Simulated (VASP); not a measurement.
# GaP (P1) in VASP: single point with PBE

Aim: the single point of GaP with PBE.

Program: VASP 6.6.1. These are calculated values, not measurements. Logs are shortened: lines on timing, memory, paths and dates and some standing lists are left out, and cuts for length are marked.

### 1 The cell of the first run

The typed cell holds 16 atoms: a = 7.810 Å, b = 7.810 Å, c = 7.810 Å, α = 60.00°, β = 60.00°, γ = 60.00°.

### 2 Single point, PBE (dynamics (nvt nose hoover) at 1200 K, volume x 1.04, from the last frame before)

Input file INCAR:

```
ALGO = Normal ; EDIFF = 1E-7
ENCUT = 520 ; GGA = PE
ISIF = 2 ; ISMEAR = -1
LASPH = True ; LCHARG = False
LREAL = Auto ; LWAVE = False
NBANDS = 86 ; NELM = 100
PREC = Accurate ; SIGMA = 0.1034
```

Input file KPOINTS:

```
Automatic mesh
0
Gamma
  2 2 2
  0.5 0.5 0.5
```

Input file POSCAR:

```
GaP
1.0
   -5.5222253305     -5.5222253305      0.0000000000
   -5.5222253305      0.0000000000     -5.5222253305
    0.0000000000     -5.5222253305     -5.5222253305
Ga P
8 8
Direct
    0.4973282211      0.4994145177      0.5014332691
   -0.0226699369      0.5130291378      0.4936355069
    0.4982972145      0.0043130257      0.4955874373
    0.0035875936      0.0102591793      0.4922931132
    0.5085359311      0.4893382356      0.0024265580
   -0.0106795715      0.4992534413      0.0038587705
    0.5086087278      0.0076103378     -0.0053128944
   -0.0052285987      0.0056769686      0.0028748374
    0.1293197864      0.1310944333      0.1191177398
    0.6287333081      0.0989867250      0.1313459623
    0.1273816184      0.6113236599      0.1339686369
    0.6368723276      0.6167641297      0.1211653745
    0.1375759688      0.1095001496      0.6327725312
    0.6388421857      0.1217788952      0.6189994604
    0.1222023658      0.6299505710      0.6362838873
    0.6290911348      0.6155581847      0.6360676701
```

Potentials or basis: VASP PAW PBE potentials, release 64 (Ga_d, P).

Launch:

```console
cat potpaw_PBE.64/Ga_d/POTCAR potpaw_PBE.64/P/POTCAR > POTCAR
mpirun -np 1 vasp_std > vasp.out
```

OUTCAR:

```text
EDIFF = 1E-7
   ENCUT = 520
   GGA = PE
   ISIF = 2
   ISMEAR = -1
   LASPH = True
   LREAL = Auto
   NELM = 100
   PREC = Accurate

 ion  position               nearest neighbor table
   1  0.497  0.499  0.501-  15 2.39  14 2.41  12 2.43  16 2.44
   2  0.977  0.513  0.494-  16 2.23  11 2.30  15 2.58  13 2.58
   3  0.498  0.004  0.496-  13 2.30  10 2.33  14 2.43  16 2.48
   4  0.004  0.010  0.492-  14 2.33   9 2.38  13 2.39  15 2.43
   5  0.509  0.489  0.002-  16 2.34  12 2.39  11 2.43  10 2.49
   6  0.989  0.499  0.004-  12 2.25  15 2.35   9 2.35  11 2.43
[... 8 lines left out ...]
  15  0.122  0.630  0.636-   6 2.35   1 2.39   4 2.43   2 2.58
  16  0.629  0.616  0.636-   2 2.23   5 2.34   1 2.44   3 2.48

  LATTYP: Found a face centered cubic cell.
 ALAT       =    11.0444506610

  Lattice vectors:

 A1 = (  -5.5222253305,  -5.5222253305,   0.0000000000)
 A2 = (  -5.5222253305,   0.0000000000,  -5.5222253305)
 A3 = (   0.0000000000,  -5.5222253305,  -5.5222253305)

Analysis of symmetry for initial positions (statically):
=====================================================================
 Subroutine PRICEL returns:
 Original cell was already a primitive cell.

 Routine SETGRP: Setting up the symmetry group for a
 face centered cubic supercell.

 Subroutine GETGRP returns: Found  1 space group operations
 (whereof  1 operations were pure point group operations)
 out of a pool of 48 trial point group operations.

The static configuration has the point symmetry C_1 .

Analysis of symmetry for dynamics (positions and initial velocities):
=====================================================================
 Subroutine PRICEL returns:
 Original cell was already a primitive cell.

 Routine SETGRP: Setting up the symmetry group for a
 face centered cubic supercell.

 Subroutine GETGRP returns: Found  1 space group operations
 (whereof  1 operations were pure point group operations)
 out of a pool of 48 trial point group operations.

The dynamic configuration has the point symmetry C_1 .

 Subroutine INISYM returns: Found  1 space group operations
 (whereof  1 operations are pure point group operations),
 and found     1 'primitive' translations

----------------------------------------------------------------------------------------

                                     Primitive cell

  volume of cell :     336.8002

  direct lattice vectors                    reciprocal lattice vectors
    -5.522225331 -5.522225331  0.000000000    -0.090543209 -0.090543209  0.090543209
    -5.522225331  0.000000000 -5.522225331    -0.090543209  0.090543209 -0.090543209
     0.000000000 -5.522225331 -5.522225331     0.090543209 -0.090543209 -0.090543209

  length of vectors
     7.809605957  7.809605957  7.809605957     0.156825438  0.156825438  0.156825438

  position of ions in fractional coordinates (direct lattice)
     0.497328221  0.499414518  0.501433269
     0.977330063  0.513029138  0.493635507
     0.498297214  0.004313026  0.495587437
     0.003587594  0.010259179  0.492293113
     0.508535931  0.489338236  0.002426558
     0.989320429  0.499253441  0.003858771
[... 8 lines left out ...]
     0.122202366  0.629950571  0.636283887
     0.629091135  0.615558185  0.636067670

  ion indices of the primitive-cell ions
   primitive index   ion index
                 1           1
                 2           2
                 3           3
                 4           4
                 5           5
                 6           6
[... 8 lines left out ...]
                15          15
                16          16

----------------------------------------------------------------------------------------

 KPOINTS: Automatic mesh

Automatic generation of k-mesh.
 Grid dimensions read from file:
 generate k-points for:    2    2    2

 Generating k-lattice:

  Cartesian coordinates                     Fractional coordinates (reciprocal lattice)
    -0.045271604 -0.045271604  0.045271604     0.500000000  0.000000000  0.000000000
    -0.045271604  0.045271604 -0.045271604     0.000000000  0.500000000  0.000000000
     0.045271604 -0.045271604 -0.045271604     0.000000000  0.000000000  0.500000000

  Length of vectors
     0.078412719  0.078412719  0.078412719

  Shift w.r.t. Gamma in fractional coordinates (k-lattice)
     0.500000000  0.500000000  0.500000000

 Subroutine IBZKPT returns following result:
 ===========================================

 Found     16 irreducible k-points:

 Following reciprocal coordinates:
            Coordinates               Weight
  0.250000  0.250000  0.250000      2.000000
  0.250000  0.000000  0.000000      2.000000
  0.000000  0.000000 -0.250000      2.000000
  0.000000  0.250000  0.000000      2.000000
 -0.250000  0.250000  0.250000      2.000000
  0.250000 -0.250000  0.250000      2.000000
[... 8 lines left out ...]
  0.000000  0.250000  0.500000      2.000000
  0.500000  0.250000  0.000000      2.000000
   k-points           NKPTS =     16   k-points in BZ     NKDIM =     16   number of bands    NBANDS=     86
   number of dos      NEDOS =    301   number of ions     NIONS =     16
   total plane-waves  NPLWV = 216000
   dimension x,y,z NGX =    60 NGY =   60 NGZ =   60
   dimension x,y,z NGXF=   120 NGYF=  120 NGZF=  120
   ions per type =               8   8
   NGX,Y,Z   is equivalent  to a cutoff of  12.77, 12.77, 12.77 a.u.
   NGXF,Y,Z  is equivalent  to a cutoff of  25.54, 25.54, 25.54 a.u.
 SYSTEM =  unknown system
   PREC   = accura    normal or accurate (medium, high low for compatibility)
   ISTART =      0    job   : 0-new  1-cont  2-samecut
   ICHARG =      2    charge: 1-file 2-atom 10-const
   ISPIN  =      1    spin polarized calculation?
   LNONCOLLINEAR =      F non collinear calculations
   LSORBIT =      F    spin-orbit coupling
   LASPH  =      T    aspherical Exc in radial PAW
   ENCUT  =  520.0 eV  38.22 Ry    6.18 a.u.  14.52 14.52 14.52*2*pi/ulx,y,z
   NELM   =    100;   NELMIN=  2; NELMDL= -5     # of ELM steps
   EDIFF  = 0.1E-06   stopping-criterion for ELM
   LREAL  =      T    real-space projection
   EDIFFG = 0.1E-05   stopping-criterion for IOM
   NSW    =      0    number of steps for IOM
   IBRION =     -1    ionic relax: 0-MD 1-quasi-New 2-CG
   NFREE  =      0    steps in history (QN), initial steepest desc. (CG)
   ISIF   =      2    stress and relaxation
   ISYM   =      2    0-nonsym 1-usesym 2-fastsym
   POTIM  = 0.5000    time-step for ionic-motion
   TEBEG  =    0.0;   TEEND  =   0.0 temperature during run
   PSTRESS=    0.0 pullay stress
   NELECT =     144.0000    total number of electrons
   NUPDOWN=      -1.0000    fix difference up-down
   EMIN   =  10.00;   EMAX   =-10.00  energy-range for DOS
   EFERMI =   0.00;   METHOD = LEGACY
   ISMEAR =    -1;   SIGMA  =   0.10  broadening in eV -4-tet -1-fermi 0-gaus
   EFERMI_NEDOS =   21; number of points for ismear=-14 and -15
   IALGO  =     38    algorithm
   IMIX   =      4    mixing-type and parameters
     AMIX     =   0.40;   BMIX     =  1.00
     AMIX_MAG =   1.60;   BMIX_MAG =  1.00
  volume/ion in A,a.u.               =      21.05       142.05
  Fermi-wavevector in a.u.,A,eV,Ry     =   1.233308  2.330614 20.695122  1.521049
  Thomas-Fermi vector in A             =   2.368043
   LORBIT       =      0    0 simple, 1 ext, 2 COOP (PROOUT), +10 PAW based schemes
   GGA     = PE    functional components
   LHFCALC =     F    Hartree Fock is set to
   AEXX    =    0.0000 exact exchange contribution
   IVDW    =     0    specifies the selected vdW correction
   LEPSILON=     F    determine dielectric tensor
   LRPA    =     F    only Hartree local field effects (RPA)
 non-spin polarized calculation
  energy-cutoff  :      520.00
  volume of cell :      336.80
 maximum number of plane-waves:      9084
 NGX is ok and might be reduce to    60
   NGX = 29   NGY = 29   NGZ = 29

 number of electron     144.0000004 magnetization

 Free energy of the ion-electron system (eV)
  ---------------------------------------------------
  ext. energy  EPLUGINS =         0.00000000
  ---------------------------------------------------
  free energy    TOTEN  =       -72.14517695 eV

  energy without entropy =      -72.14451893  energy(sigma->0) =      -72.14484794

 E-fermi :   5.0492     XC(G=0):  -9.6563

 val. band max:        4.3427329975   @ k =   0.0000   0.0000  -0.2500
 cond. band min:       5.7077033683   @ k =   0.0000   0.2500   0.0000
 fundamental gap:      1.3649703708
 Fermi energy:         5.0492182452

 k-point     1 :       0.2500    0.2500    0.2500
  band No.  band energies     occupation
      1     -10.5244      2.00000
      2     -10.4304      2.00000
      3     -10.4243      2.00000
      4     -10.4110      2.00000
      5     -10.3944      2.00000
      6     -10.3798      2.00000
[... 76 lines left out ...]
     83       7.3471      0.00000
     84       8.2797      0.00000

 k-point     2 :       0.2500    0.0000    0.0000
  band No.  band energies     occupation
      1     -10.5261      2.00000
      2     -10.4324      2.00000
      3     -10.4241      2.00000
      4     -10.4095      2.00000
      5     -10.3925      2.00000
      6     -10.3742      2.00000
[... 1207 lines left out ...]
     83       8.7275      0.00000
     84       8.8429      0.00000

 k-point    16 :       0.5000    0.2500    0.0000
  band No.  band energies     occupation
      1     -10.5230      2.00000
      2     -10.4293      2.00000
      3     -10.4178      2.00000
      4     -10.4060      2.00000
      5     -10.3925      2.00000
      6     -10.3694      2.00000
[... 76 lines left out ...]
     83       8.7432      0.00000
     84       8.8183      0.00000
 [bands above 84 left out]

------------------------ aborting loop because EDIFF is reached ----------------------------------------

  FORCE on cell =-STRESS in cart. coord.  units (eV):
  Direction    XX          YY          ZZ          XY          YZ          ZX
  --------------------------------------------------------------------------------------
  -------------------------------------------------------------------------------------
  Total        0.2091476     -0.1141350      0.3946163      2.2224422      0.3766044     -3.6630061
  in kB        0.9949268     -0.5429467      1.8772115     10.5722807      1.7915282    -17.4251232
  external PRESSURE =       0.7763972 kB  Pullay stress =       0.0000000 kB

 VOLUME and BASIS-vectors are now :
 -----------------------------------------------------------------------------
  energy-cutoff  :      520.00
  volume of cell :      336.80
      direct lattice vectors                 reciprocal lattice vectors
    -5.522225331 -5.522225331  0.000000000    -0.090543209 -0.090543209  0.090543209
    -5.522225331  0.000000000 -5.522225331    -0.090543209  0.090543209 -0.090543209
     0.000000000 -5.522225331 -5.522225331     0.090543209 -0.090543209 -0.090543209

 POSITION                                       TOTAL-FORCE (eV/Angst)
 -----------------------------------------------------------------------------------
     -5.50424     -5.51539     -5.52691        -0.050551     -0.113168     -0.051601
     -8.23010     -8.12300     -5.55903        -0.680899     -2.206904      0.504100
     -2.77553     -5.48845     -2.76056         0.187187     -1.060445      0.059607
     -0.07647     -2.73836     -2.77521         0.051205     -0.706276      0.357944
     -5.51049     -2.82165     -2.71564         0.583677     -0.241808     -0.215181
     -8.22024     -5.48456     -2.77830        -0.976971     -0.791333      0.292617
[... 8 lines left out ...]
     -4.15356     -4.18853     -6.99243         0.086267      0.890789      0.838275
     -6.87323     -6.98649     -6.91176         0.464144      1.386913     -0.469684
 -----------------------------------------------------------------------------------
    total drift:                                0.004973     -0.000437     -0.004284

  FREE ENERGIE OF THE ION-ELECTRON SYSTEM (eV)
  ---------------------------------------------------
  free  energy   TOTEN  =       -72.1451769494 eV

  energy  without entropy=      -72.1445189298  energy(sigma->0) =      -72.14484794
```

It took 13 min on 1 thread of Intel Xeon Platinum 8488C (Sapphire Rapids), shared host; peak memory 0.63 GiB.

What came out:

| Item | Value |
| --- | --- |
| Free energy | -72.1452 eV |
| Pressure | 0.1 GPa |
| Largest force | 2.364 eV/Å |
| Band gap on the k mesh | 1.36 eV |

Forces on the atoms (eV/Å):
```
Ga  -0.051 -0.113 -0.052
Ga  -0.681 -2.207  0.504
Ga   0.187 -1.060  0.060
Ga   0.051 -0.706  0.358
Ga   0.584 -0.242 -0.215
Ga  -0.977 -0.791  0.293
Ga   1.147  0.768  1.165
Ga   0.152 -0.805  0.739
P    0.274 -0.204  0.300
P   -1.409 -0.163 -1.195
P   -0.698  0.624  0.046
P    0.714  0.831 -1.170
P   -0.193  1.221 -0.835
P    0.348  0.571 -0.366
P    0.086  0.891  0.838
P    0.464  1.387 -0.470
```

Caveat: forces of over 1 eV/Å act on the atoms, so gaps and moduli don't describe the material at rest.
